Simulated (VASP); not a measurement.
Write the native input for VASP 6.6.1 that does the following.

* Task: single point
* Functional: PBE
* Potentials or basis: VASP PAW PBE potentials, release 64 (La, Lu, N)
* Cutoff: 600 eV
* k mesh: 3 × 3 × 3
* Occupations: gaussian, width 0.15 eV
* Spin: no spin polarisation
* Dipole correction: no
* Further INCAR settings: ALGO = Normal; EDIFF = 1e-06; NBANDS = 47

The structure of LaLu2N3 lies in POSCAR:

```
LaLu2N3
1.0
    4.5652712770      0.0000000000      0.0000000000
    0.0000000000      4.5652712770      0.0000000000
    0.0000000000      0.0000000000      6.0891935602
La Lu N
1 2 3
Direct
    0.5000000000      0.5000000000      1.1413347057
    0.5000000000      0.0000000000      0.6430456159
    0.0000000000      0.5000000000      0.6430456159
    0.5000000000      0.5000000000      0.5197207261
    0.5000000000      0.5000000000      0.7611430904
    0.0000000000      0.0000000000     -0.3468989840
```

The cell was generated, and may not be a known phase.

The input as run:

INCAR

```
PREC = Accurate
ENCUT = 600
EDIFF = 1E-6
ISMEAR = 0
SIGMA = 0.15
LREAL = False
LASPH = True
NELM = 200
ALGO = Normal
ISIF = 2
LWAVE = False
LCHARG = True
GGA = PE
LELF = True
LVHAR = True
NBANDS = 47
GGA_COMPAT = False
LMAXMIX = 6
```

KPOINTS

```
Automatic mesh
0
Gamma
  3 3 3
```

Potentials or basis: VASP PAW PBE potentials, release 64 (La, Lu, N).

Command:

```bash
$ cat potpaw_PBE.64/La/POTCAR potpaw_PBE.64/Lu/POTCAR potpaw_PBE.64/N/POTCAR > POTCAR
$ mpirun -np 1 vasp_std > vasp.out
```

It gave:

| Quantity | Value |
| --- | --- |
| Pressure | 0.6 GPa |
| Largest force | 0.075 eV/Å |
| Band gap on the k mesh | zero (bands 38 and 39 overlap by 0.63 eV) |

Caveat: the k points lie up to 0.46 Å⁻¹ apart, too coarse for converged energies and pressures of a metal; spin-orbit coupling is left out, which moves the levels of the heavy elements.

It took 94 s on 1 thread of Intel Xeon 8481C, on a shared host, peak memory 0.28 GiB.
